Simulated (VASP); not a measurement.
A run of VASP 6.6.1 is set up as follows.

The input INCAR:

```
ALGO = Normal
EDIFF = 1E-6
ENCUT = 520
GGA = PS
GGA_COMPAT = False
ISIF = 2
ISMEAR = -1
LASPH = True
LCHARG = False
LREAL = Auto
LWAVE = False
NBANDS = 120
NELECT = 184.0
NELM = 120
PREC = Accurate
SIGMA = 0.05
```

File KPOINTS:

```
k-points
0
Gamma
  1 1 1
```

File POSCAR:

```
Si18N23
1.0
    7.6247150000      0.0000000000      0.0000000000
   -3.8123570000      6.6031970000      0.0000000000
    0.0000000000      0.0000000000      8.7312990000
Si N
18 23
Direct
    0.1813700000      0.7647200000      0.0798600000
    0.1420100000      0.7563700000      0.3986400000
    0.2047900000      0.7754000000      0.7809000000
    0.2385900000      0.4070100000      0.0845400000
    0.2345400000      0.4065900000      0.4151700000
    0.2422500000      0.4067000000      0.7535000000
    0.5998400000      0.8255400000      0.0854400000
    0.5401600000      0.8794700000      0.4195200000
    0.6081000000      0.8342000000      0.7526100000
    0.8336700000      0.2353700000      0.2499000000
    0.8360500000      0.2362500000      0.5866800000
    0.8346200000      0.2333800000      0.9187500000
    0.7693800000      0.5909000000      0.2517500000
    0.6672900000      0.5458200000      0.5823800000
    0.7669000000      0.5901500000      0.9189100000
    0.4119400000      0.1749700000      0.2457200000
    0.4115700000      0.1602600000      0.5847000000
    0.4121300000      0.1773500000      0.9203700000
    0.3400400000      0.6668200000      0.0830300000
    0.3068800000      0.6629400000      0.4245200000
    0.3431000000      0.6676800000      0.7462400000
    0.6684700000      0.3295300000      0.2538300000
    0.6664500000      0.3229800000      0.5896700000
    0.6714800000      0.3310800000      0.9163500000
    0.3287700000      0.0275600000      0.0824600000
    0.3383700000      0.0132600000      0.4155700000
    0.3188300000      0.0260000000      0.7509400000
    0.9776600000      0.2967500000      0.0852400000
    0.9757400000      0.2984800000      0.4201400000
    0.9827100000      0.3007300000      0.7493600000
    0.7030700000      0.6694800000      0.0858900000
    0.7039200000      0.6714200000      0.7518800000
    0.6632800000      0.9717200000      0.2521000000
    0.6620100000      0.9761400000      0.5872000000
    0.6736300000      0.9714600000      0.9186700000
    0.0249600000      0.6823100000      0.2320000000
    0.7832700000      0.6966300000      0.4307600000
    0.0286300000      0.6884000000      0.9160300000
    0.3132500000      0.3372000000      0.2536900000
    0.3511200000      0.3631000000      0.5799700000
    0.3118400000      0.3355800000      0.9180100000
```

Potentials or basis: VASP PAW PBE potentials, release 64 (Si, N).

Command:

```bash
$ cat potpaw_PBE.64/Si/POTCAR potpaw_PBE.64/N/POTCAR > POTCAR
$ mpirun -np 1 vasp_gam > vasp.out
```

**Question.** What does it give for the largest force?

**Answer.** 0.520 eV/Å.

Forces in eV/Å, atoms in the order of the input:
```
Si   0.065  0.115 -0.118
Si  -0.056 -0.036  0.445
Si  -0.086 -0.046 -0.191
Si   0.090 -0.022 -0.110
Si  -0.042  0.151  0.072
Si   0.026  0.027  0.005
Si   0.084  0.071 -0.015
Si  -0.032 -0.087  0.018
Si   0.155 -0.184  0.006
Si   0.024 -0.360  0.132
Si   0.062 -0.232 -0.016
Si  -0.009 -0.260 -0.084
Si  -0.003  0.139  0.180
Si   0.053  0.124  0.071
Si  -0.157  0.153 -0.080
Si  -0.095 -0.029 -0.066
Si  -0.107  0.021  0.097
Si  -0.210 -0.038 -0.079
N   -0.030  0.029 -0.041
N    0.055 -0.052 -0.135
N    0.092  0.020 -0.016
N    0.033 -0.014  0.002
N   -0.175 -0.014 -0.065
N    0.236  0.009 -0.094
N   -0.123  0.072  0.082
N   -0.061  0.151  0.293
N   -0.069  0.285 -0.347
N   -0.094 -0.120  0.062
N   -0.137 -0.165 -0.027
N   -0.080 -0.152 -0.038
N    0.115 -0.081  0.014
N   -0.123 -0.042  0.044
N    0.000  0.145 -0.074
N   -0.001  0.159 -0.031
N    0.114  0.047  0.096
N   -0.065  0.084  0.011
N    0.479 -0.151 -0.136
N    0.238  0.144  0.104
N   -0.165  0.060 -0.001
N    0.184  0.061 -0.022
N   -0.184  0.019  0.052
```

Caveat: the k points lie up to 0.95 Å⁻¹ apart, too coarse for converged energies, forces and pressures; the cell carries a net charge on a neutralising background, which shifts energy and pressure; the PAW data sets were made with another functional, which shifts forces and pressure a little.

Run time: the PBEsol single point behind this (41 atoms in its input) took 99 s on one MPI rank of Intel Xeon 8481C. The host was shared, so the time is rough.
